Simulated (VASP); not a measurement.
A run of VASP 6.6.1:

Contents of INCAR:

```
SYSTEM = Bi2Te2O
ALGO = Normal ; EDIFF = 1E-7
ENCUT = 520 ; GGA = PE
ISIF = 2 ; ISMEAR = 0
LASPH = .TRUE. ; LCHARG = .FALSE.
LREAL = .FALSE. ; LWAVE = .FALSE.
NBANDS = 59 ; NELM = 60
PREC = Accurate ; SIGMA = 0.15
```

Contents of KPOINTS:

```
k-points
0
G
  2 2 2
  0 0 0
```

The input POSCAR:

```
Bi2Te2O
1.0
    6.2692055153      0.0000000000      0.0000000000
    0.0000000000      6.2692055153      0.0000000000
    0.0000000000      0.0000000000      9.2364955666
Bi Te O
4 4 2
Direct
    0.3114108622      0.3114108622      0.6756128966
    0.6885891378      0.6885891378      0.6756128966
    0.1885891378      0.8114108622      0.1756128966
    0.8114108622      0.1885891378      0.1756128966
    0.2401444109      0.2401444109      1.0316508742
    0.7598555891      0.7598555891      1.0316508742
    0.2598555891      0.7401444109      0.5316508742
    0.7401444109      0.2598555891      0.5316508742
    0.0000000000      0.0000000000      0.3210077684
    0.5000000000      0.5000000000      0.8210077684
```

Potentials or basis: VASP PAW PBE potentials, release 64 (Bi_d, Te, O).

Launch:

```sh
$ cat potpaw_PBE.64/Bi_d/POTCAR potpaw_PBE.64/Te/POTCAR potpaw_PBE.64/O/POTCAR > POTCAR
$ mpirun -np 1 vasp_std > vasp.out
```

Hardware: 1 thread of Intel(R) Xeon(R) Platinum 8488C (Sapphire Rapids), with other jobs on the host.

Problem. How long does it take, and how much memory?

Solution. Run time: 3.1 min on 1 thread of Intel(R) Xeon(R) Platinum 8488C (Sapphire Rapids), with other jobs on the host, peak memory 0.46 GiB. Counts: scf iterations 18, k points 6.
